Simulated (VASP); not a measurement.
# ScAlN2 (P3m1) in VASP: G0W0 quasiparticle levels with PBE

Aim: the G0W0 quasiparticle levels of ScAlN2 with PBE.

Everything below comes from runs of VASP 6.6.1. Logs are shortened: lines on timing, memory, paths and dates and some standing lists are left out, and cuts for length are marked.

**1. The cell of the first run**

It takes space group P3m1 (No. 156, trigonal). The conventional cell has a = 3.322 Å, b = 3.322 Å, c = 5.167 Å, α = 90.00°, β = 90.00°, γ = 120.00°. Al (site symmetry 3m) has 4 N at 1.88 to 1.98 Å within 2.5 Å. Within 2.7 Å of Sc (site symmetry 3m) lie 4 N at 2.02 to 2.16 Å. N (site symmetry 3m) has 1 Al at 1.88 Å and 3 Sc at 2.02 Å within 2.5 Å. N (site symmetry 3m) has 3 Al at 1.98 Å and 1 Sc at 2.16 Å within 2.6 Å.

**2. G0W0 quasiparticle levels, PBE**

POSCAR

```
ScAlN2
1.0
    3.3222976093      0.0000000000      0.0000000000
   -1.6611488047      2.8771941286      0.0000000000
    0.0000000000      0.0000000000      5.1666431187
Al Sc N
1 1 2
Direct
    0.3333333333      0.6666666667     -0.0010057902
    0.6666666667      0.3333333333      0.4856997081
    0.3333333333      0.6666666667      0.3620601104
    0.6666666667      0.3333333333      0.9032459717
```

INCAR.step1

```
SYSTEM = ScAlN2
PREC = Accurate
ENCUT = 500
EDIFF = 1E-8
ISMEAR = 0
SIGMA = 0.01
LREAL = .FALSE.
LASPH = .TRUE.
NELM = 60
ALGO = Normal
LWAVE = .TRUE.
LCHARG = .FALSE.
GGA = PE
```

INCAR.step2

```
SYSTEM = ScAlN2
PREC = Accurate
ENCUT = 500
EDIFF = 1E-8
ISMEAR = 0
SIGMA = 0.01
LREAL = .FALSE.
LASPH = .TRUE.
NELM = 1
ALGO = Exact
LWAVE = .TRUE.
LCHARG = .FALSE.
GGA = PE
NBANDS = 537
LOPTICS = .TRUE.
ISTART = 1
```

INCAR.step3

```
SYSTEM = ScAlN2
PREC = Accurate
ENCUT = 500
EDIFF = 1E-8
ISMEAR = 0
SIGMA = 0.01
LREAL = .FALSE.
LASPH = .TRUE.
ALGO = EVGW0
LWAVE = .FALSE.
LCHARG = .FALSE.
GGA = PE
NELMGW = 1
NBANDS = 537
ENCUTGW = 200
NOMEGA = 48
PRECFOCK = Fast
ISTART = 1
NBANDSGW = 20
```

KPOINTS

```
Automatic mesh
0
G
  6 6 4
  0 0 0
```

Potentials or basis: VASP PAW PBE potentials, release 64 (Al_GW, Sc_sv_GW, N_GW).

Started as:

```bash
cat potpaw_PBE.64/Al_GW/POTCAR potpaw_PBE.64/Sc_sv_GW/POTCAR potpaw_PBE.64/N_GW/POTCAR > POTCAR
cp INCAR.step1 INCAR
mpirun -np 1 vasp_std > vasp.out
cp INCAR.step2 INCAR
mpirun -np 1 vasp_std > vasp.out
cp INCAR.step3 INCAR
mpirun -np 1 vasp_std > vasp.out
```

OUTCAR:

```text
SYSTEM = ScAlN2
   PREC = Accurate
   ENCUT = 500
   EDIFF = 1E-8
   ISMEAR = 0
   LREAL = .FALSE.
   LASPH = .TRUE.
   GGA = PE
   NELMGW = 1
   ENCUTGW = 200
   PRECFOCK = Fast
   ISTART = 1

 ion  position               nearest neighbor table
   1  0.333  0.667  0.999-   3 1.88   4 1.98   4 1.98   4 1.98
   2  0.667  0.333  0.486-   3 2.02   3 2.02   3 2.02   4 2.16
   3  0.333  0.667  0.362-   1 1.88   2 2.02   2 2.02   2 2.02
   4  0.667  0.333  0.903-   1 1.98   1 1.98   1 1.98   2 2.16

  LATTYP: Found a hexagonal cell.
 ALAT       =     3.3222976093
 C/A-ratio  =     1.5551415696

  Lattice vectors:

 A1 = (   3.3222976093,   0.0000000000,   0.0000000000)
 A2 = (  -1.6611488047,   2.8771941286,   0.0000000000)
 A3 = (   0.0000000000,   0.0000000000,   5.1666431187)

Analysis of symmetry for initial positions (statically):
=====================================================================
 Subroutine PRICEL returns:
 Original cell was already a primitive cell.

 Routine SETGRP: Setting up the symmetry group for a
 hexagonal supercell.

 Subroutine GETGRP returns: Found  6 space group operations
 (whereof  6 operations were pure point group operations)
 out of a pool of 24 trial point group operations.

The static configuration has the point symmetry C_3v.

Analysis of symmetry for dynamics (positions and initial velocities):
=====================================================================
 Subroutine PRICEL returns:
 Original cell was already a primitive cell.

 Routine SETGRP: Setting up the symmetry group for a
 hexagonal supercell.

 Subroutine GETGRP returns: Found  6 space group operations
 (whereof  6 operations were pure point group operations)
 out of a pool of 24 trial point group operations.

The dynamic configuration has the point symmetry C_3v.

 Subroutine INISYM returns: Found  6 space group operations
 (whereof  6 operations are pure point group operations),
 and found     1 'primitive' translations

----------------------------------------------------------------------------------------

                                     Primitive cell

  volume of cell :      49.3874

  direct lattice vectors                    reciprocal lattice vectors
     3.322297609  0.000000000  0.000000000     0.300996514  0.173780419  0.000000000
    -1.661148805  2.877194129  0.000000000     0.000000000  0.347560837  0.000000000
     0.000000000  0.000000000  5.166643119     0.000000000  0.000000000  0.193549269

  length of vectors
     3.322297609  3.322297609  5.166643119     0.347560837  0.347560837  0.193549269

  position of ions in fractional coordinates (direct lattice)
     0.333333333  0.666666667  0.998994210
     0.666666667  0.333333333  0.485699708
     0.333333333  0.666666667  0.362060110
     0.666666667  0.333333333  0.903245972

  ion indices of the primitive-cell ions
   primitive index   ion index
                 1           1
                 2           2
                 3           3
                 4           4

----------------------------------------------------------------------------------------

 KPOINTS: Automatic mesh

Automatic generation of k-mesh.
 Grid dimensions read from file:
 generate k-points for:    6    6    4

 Generating k-lattice:

  Cartesian coordinates                     Fractional coordinates (reciprocal lattice)
     0.050166086  0.028963403  0.000000000     0.166666667 -0.000000000  0.000000000
     0.000000000  0.057926806  0.000000000     0.000000000  0.166666667  0.000000000
     0.000000000  0.000000000  0.048387317     0.000000000  0.000000000  0.250000000

  Length of vectors
     0.057926806  0.057926806  0.048387317

  Shift w.r.t. Gamma in fractional coordinates (k-lattice)
     0.000000000  0.000000000  0.000000000

 Subroutine IBZKPT returns following result:
 ===========================================

 Found     24 irreducible k-points:

 Following reciprocal coordinates:
            Coordinates               Weight
  0.000000  0.000000  0.000000      1.000000
  0.166667  0.000000  0.000000      6.000000
  0.333333  0.000000  0.000000      6.000000
  0.500000  0.000000  0.000000      3.000000
  0.166667  0.166667  0.000000      6.000000
  0.333333  0.166667  0.000000     12.000000
[... 16 lines left out ...]
  0.333333  0.166667  0.500000     12.000000
  0.333333  0.333333  0.500000      2.000000
   k-points           NKPTS =     24   k-points in BZ     NKDIM =    144   number of bands    NBANDS=    537
   number of dos      NEDOS =    301   number of ions     NIONS =      4
   total plane-waves  NPLWV =  23040
   dimension x,y,z NGX =    24 NGY =   24 NGZ =   40
   dimension x,y,z NGXF=    48 NGYF=   48 NGZF=   80
   ions per type =               1   1   2
   NGX,Y,Z   is equivalent  to a cutoff of  12.01, 12.01, 12.87 a.u.
   NGXF,Y,Z  is equivalent  to a cutoff of  24.02, 24.02, 25.74 a.u.
 SYSTEM =  ScAlN2
   PREC   = accura    normal or accurate (medium, high low for compatibility)
   ISTART =      1    job   : 0-new  1-cont  2-samecut
   ICHARG =      0    charge: 1-file 2-atom 10-const
   ISPIN  =      1    spin polarized calculation?
   LNONCOLLINEAR =      F non collinear calculations
   LSORBIT =      F    spin-orbit coupling
   LASPH  =      T    aspherical Exc in radial PAW
   ENCUT  =  500.0 eV  36.75 Ry    6.06 a.u.   6.06  6.06  9.42*2*pi/ulx,y,z
   NELM   =     60;   NELMIN=  2; NELMDL=  0     # of ELM steps
   EDIFF  = 0.1E-07   stopping-criterion for ELM
   LREAL  =      F    real-space projection
   EDIFFG = 0.1E-06   stopping-criterion for IOM
   NSW    =      0    number of steps for IOM
   IBRION =     -1    ionic relax: 0-MD 1-quasi-New 2-CG
   NFREE  =      0    steps in history (QN), initial steepest desc. (CG)
   ISIF   =      0    stress and relaxation
   ISYM   =      3    0-nonsym 1-usesym 2-fastsym
   POTIM  = 0.5000    time-step for ionic-motion
   TEBEG  =    0.0;   TEEND  =   0.0 temperature during run
   PSTRESS=    0.0 pullay stress
   NELECT =      24.0000    total number of electrons
   NUPDOWN=      -1.0000    fix difference up-down
   EMIN   =  10.00;   EMAX   =-10.00  energy-range for DOS
   EFERMI =   0.00;   METHOD = LEGACY
   ISMEAR =     0;   SIGMA  =   0.01  broadening in eV -4-tet -1-fermi 0-gaus
   EFERMI_NEDOS =   21; number of points for ismear=-14 and -15
   IALGO  =     38    algorithm
   IMIX   =      4    mixing-type and parameters
     AMIX     =   0.40;   BMIX     =  1.00
     AMIX_MAG =   1.60;   BMIX_MAG =  1.00
  volume/ion in A,a.u.               =      12.35        83.32
  Fermi-wavevector in a.u.,A,eV,Ry     =   1.287083  2.432234 22.539172  1.656582
  Thomas-Fermi vector in A             =   2.419119
   LORBIT       =      0    0 simple, 1 ext, 2 COOP (PROOUT), +10 PAW based schemes
   GGA     = PE    functional components
   LHFCALC =     T    Hartree Fock is set to
   PRECFOCK=fast      Normal, Fast or Accurate (Low or Medium for compatibility)
   ENCUT4O =  -1.0   cutoff for four orbital integrals eV
   NKREDX  =     1    reduce k-point grid by
   NKREDY  =     1    reduce k-point grid by
   NKREDZ  =     1    reduce k-point grid by
   AEXX    =    1.0000 exact exchange contribution
   HFSCREEN=    0.0000 screening length (either q_TF or 0.3 A-1)
   HFSCREENC=   0.0000 screening length for correlation (either q_TF or 0.3 A-1)
   ENCUTFOCK=  -1.0 apply spherical cutoff to Coloumb kernel
   IVDW    =     0    specifies the selected vdW correction
   LEPSILON=     F    determine dielectric tensor
   LRPA    =     F    only Hartree local field effects (RPA)
   LRPAFORCE           =     F    calculate RPA forces
   ENCUTGW             = 200.0    cutoff for response function in eV
   ENCUTGWSOFT         = 160.0    soft cutoff for Coulomb kernel in GW response function in eV
   ENCUTLF             =  -1.0    cutoff for local field effects
   NELMGW              =     1    number of iterations in solving QP/BSE equation
   NELMHF              =     1    number of iterations in the inner HF iteration
   NKREDLFX            =     1    NKREDLFY  =   1   NKREDLFZ  =   1
 non-spin polarized calculation
 Gauss-broadening in eV      SIGMA  =   0.01
  energy-cutoff  :      500.00
  volume of cell :       49.39
 maximum number of plane-waves:      1272
  NGX = 14; NGY = 14; NGZ = 24
   NGX = 13   NGY = 13   NGZ = 19
 maximum number of plane-waves:       336

 QP shifts <psi_nk| G(iteration)W_0 |psi_nk>: iteration 1
 for sc-GW calculations column KS-energies equals QP-energies in previous step
 and V_xc(KS)=  KS-energies - (<T + V_ion + V_H > + <T+V_H+V_ion>^1  + <V_x>^1)

 k-point   1 :       0.0000    0.0000    0.0000
  band No.  KS-energies  QP-energies   sigma(KS)   V_xc(KS)     V^pw_x(r,r')   Z            occupation Imag(sigma)

      1     -41.9203     -42.8691     -24.5500     -22.9340     -38.2072       0.5872       2.0000       1.6726
      2     -20.6932     -22.0101     -23.8823     -21.9020     -31.1566       0.6650       2.0000       0.8201
      3     -20.4904     -21.8668     -24.2058     -22.2054     -31.3894       0.6880       2.0000       0.7969
      4     -20.4904     -21.8668     -24.2058     -22.2054     -31.3894       0.6880       2.0000       0.7969
      5      -8.8275     -10.1521     -17.1599     -15.2087     -24.7847       0.6788       2.0000       1.4576
      6      -6.9824      -8.3392     -18.9612     -17.0298     -26.1553       0.7025       2.0000       1.2488
[... 12 lines left out ...]
     19      13.3082      14.5099     -16.5859     -18.2690      -9.9018       0.7140       0.0000      -0.5620
     20      14.9535      15.5735     -11.7341     -12.5481      -6.1364       0.7616       0.0000      -0.4800

 k-point   2 :       0.1667    0.0000    0.0000
  band No.  KS-energies  QP-energies   sigma(KS)   V_xc(KS)     V^pw_x(r,r')   Z            occupation Imag(sigma)

      1     -41.9093     -42.8638     -24.5572     -22.9451     -38.2139       0.5921       2.0000       1.6740
      2     -20.6857     -22.0070     -23.8985     -21.9246     -31.1910       0.6694       2.0000       0.8281
      3     -20.5964     -21.9576     -24.0624     -22.0662     -31.3105       0.6819       2.0000       0.8343
      4     -20.5136     -21.8888     -24.1836     -22.1795     -31.3804       0.6862       2.0000       0.8094
      5      -8.5539      -9.8891     -17.3728     -15.4176     -24.9090       0.6829       2.0000       1.4179
      6      -6.8743      -8.2329     -19.0875     -17.1616     -26.2353       0.7054       2.0000       1.2369
[... 12 lines left out ...]
     19      13.5773      14.2940     -11.4820     -12.4195      -5.9743       0.7645       0.0000      -0.3961
     20      14.4145      14.9975     -10.7304     -11.4783      -5.3917       0.7796       0.0000      -0.3893

 k-point   3 :       0.3333    0.0000    0.0000
  band No.  KS-energies  QP-energies   sigma(KS)   V_xc(KS)     V^pw_x(r,r')   Z            occupation Imag(sigma)

      1     -41.8873     -42.8443     -24.5718     -22.9676     -38.2274       0.5965       2.0000       1.6769
      2     -20.8343     -22.1391     -23.7482     -21.7975     -31.2287       0.6689       2.0000       0.9572
      3     -20.6363     -21.9883     -23.9816     -21.9834     -31.1978       0.6766       2.0000       0.7930
      4     -20.5596     -21.9388     -24.1403     -22.1286     -31.3631       0.6856       2.0000       0.8340
      5      -7.9069      -9.2552     -17.9173     -15.9649     -25.2779       0.6906       2.0000       1.3350
      6      -6.7277      -8.0979     -19.2568     -17.3440     -26.3310       0.7163       2.0000       1.2255
[... 12 lines left out ...]
     19      13.4375      14.1548     -11.9981     -12.9409      -6.5984       0.7608       0.0000      -0.3698
     20      15.4424      16.2896     -12.6477     -13.7663      -6.5509       0.7573       0.0000      -0.5633
[... 457 lines left out ...]
 k-point  23 :       0.3333    0.1667    0.5000
  band No.  KS-energies  QP-energies   sigma(KS)   V_xc(KS)     V^pw_x(r,r')   Z            occupation Imag(sigma)

      1     -41.8763     -42.8490     -24.5782     -22.9790     -38.2346       0.6082       2.0000       1.6778
      2     -20.8892     -22.1881     -23.6847     -21.7416     -31.2174       0.6685       2.0000       0.9869
      3     -20.6366     -21.9936     -24.0312     -22.0239     -31.2949       0.6761       2.0000       0.8540
      4     -20.6258     -21.9760     -23.9934     -22.0039     -31.2205       0.6786       2.0000       0.7997
      5      -7.3028      -8.6588     -18.4986     -16.5514     -25.6988       0.6963       2.0000       1.2533
      6      -6.8027      -8.1634     -19.2266     -17.3142     -26.2999       0.7115       2.0000       1.2352
[... 12 lines left out ...]
     19      13.8397      14.6626     -12.5905     -13.6868      -6.8413       0.7507       0.0000      -0.4332
     20      14.9967      15.8750     -12.7152     -13.8761      -6.9042       0.7566       0.0000      -0.4581

 k-point  24 :       0.3333    0.3333    0.5000
  band No.  KS-energies  QP-energies   sigma(KS)   V_xc(KS)     V^pw_x(r,r')   Z            occupation Imag(sigma)

      1     -41.8708     -42.8439     -24.5817     -22.9847     -38.2381       0.6093       2.0000       1.6790
      2     -20.8664     -22.1582     -23.7101     -21.7796     -31.2594       0.6691       2.0000       0.9884
      3     -20.7244     -22.0961     -23.9443     -21.9193     -31.2460       0.6774       2.0000       0.9001
      4     -20.6200     -21.9820     -23.9874     -22.0042     -31.2047       0.6868       2.0000       0.7826
      5      -7.1016      -8.4565     -18.6865     -16.7424     -25.8726       0.6970       2.0000       1.2269
      6      -6.7682      -8.1337     -19.3033     -17.3982     -26.3350       0.7168       2.0000       1.2369
[... 12 lines left out ...]
     19      13.5023      14.3445     -12.1652     -13.2846      -6.2744       0.7524       0.0000      -0.4475
     20      15.7075      16.6644     -12.8749     -14.1456      -7.0709       0.7531       0.0000      -0.4396
```

Run time: 2.3 h. Hardware: 1 thread of Intel Xeon 6975P-C (Granite Rapids), shared host; peak memory 2.5 GiB.

What came out:

```yaml
Quasiparticle_gap: 4.29 eV
Least_direct_quasiparticle_gap: 4.67 eV
Band_gap_of_the_starting_levels_on_the_mesh: 3.21 eV
Least_direct_gap_of_the_starting_levels_on_the_mesh: 3.21 eV
```

Caveat: the k points lie up to 0.36 Å⁻¹ apart; bands, screening cutoff and mesh are small and nothing is extrapolated, so the quasiparticle values aren't converged.
